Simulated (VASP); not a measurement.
Here is a VASP 6.6.1 calculation.

File INCAR:

```
SYSTEM = Nd2Y2Cl
ALGO = Normal
EDIFF = 1E-6
ENCUT = 500
GGA = PE
GGA_COMPAT = .FALSE.
ISIF = 2
ISMEAR = 0
LASPH = .TRUE.
LCHARG = .FALSE.
LMAXMIX = 6
LREAL = .FALSE.
LWAVE = .FALSE.
NBANDS = 34
NELM = 200
PREC = Accurate
SIGMA = 0.2
```

Contents of KPOINTS:

```
k-points
0
G
  4 4 3
  0 0 0
```

Contents of POSCAR:

```
Nd2Y2Cl
1.0
    5.7515051629      0.0000000000      0.0000000000
   -2.8757525815      4.9809495811      0.0000000000
    0.0000000000      0.0000000000      6.4748910211
Nd Y Cl
2 2 1
Direct
    0.3333333333      0.6666666667      0.3095729758
    0.6666666667      0.3333333333      0.3095729758
    0.3333333333      0.6666666667      0.8119958357
    0.6666666667      0.3333333333      0.8119958357
    0.0000000000      0.0000000000      0.3099301368
```

Potentials or basis: VASP PAW PBE potentials, release 64 (Nd_3, Y_sv, Cl), 4f in core.

Launch:

```sh
$ cat potpaw_PBE.64/Nd_3/POTCAR potpaw_PBE.64/Y_sv/POTCAR potpaw_PBE.64/Cl/POTCAR > POTCAR
$ mpirun -np 1 vasp_std > vasp.out
```

Problem. Predict the band gap on the k mesh.

Solution. Zero (an odd number of electrons rules out a gap without spin polarisation).

Problem. Estimate the pressure.

Solution. 0.0 GPa.

Stress tensor (GPa, compression positive):
```
 0.09  0.00  0.00
 0.00  0.09  0.00
 0.00  0.00 -0.14
```

Caveat: spin-orbit coupling is left out, which moves the levels of the heavy elements; the 4f electrons are frozen in the core, so they carry no moment and show no levels; an odd number of electrons without spin polarisation forces a metal; a magnetic or distorted state may lie lower; the run has no spin polarisation. With open d or f shells a metallic result of PBE can be an artefact of self-interaction; +U or a hybrid may open a gap.

The PBE single point behind this (5 atoms in its input) took 36 s on one MPI rank of Intel Xeon 6975P-C (Granite Rapids). The host was shared with other jobs.
